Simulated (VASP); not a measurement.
# Fe: single point with LDA

Fe:

```
Fe
1.0
    -1.33158    1.33158    1.33158
     1.33158   -1.33158    1.33158
     1.33158    1.33158   -1.33158
Fe
1
Cartesian
  0.0000 0.0000 0.0000
```

This cell differs from its parent crystal: volume scaled by 0.96.

```yaml
Program: VASP 6.6.1
Task: single point
Functional: LDA
Potentials_or_basis: VASP PAW LDA potentials, release 64 (Fe)
Cutoff: 520 eV
k_mesh: 27 × 27 × 27
Occupations: fermi-dirac, width 0.1 eV
Spin: no spin polarisation
```

- Pressure: 14.1 GPa
- Band gap on the k mesh: zero (band 4 reaches 9.06 eV, above the bottom of band 5 at 6.61 eV)

Levels at points of the mesh, in eV from the Fermi level:
```csv
k point,band 1,band 2,band 3,band 4,band 5,band 6,band 7,band 8,band 9
"(0.00, 0.00, 0.00)",-9.46,-2.08,-2.08,-2.08,-0.07,-0.07,26.77,26.77,26.77
```

Run time: 27 s on 1 thread of Intel(R) Xeon(R) Platinum 8488C (Sapphire Rapids), with other jobs on the host, peak memory 0.16 GiB.

Caveat: the run has no spin polarisation. Spin polarisation is off, so any magnetic state and its effect on volume and gap are missing.
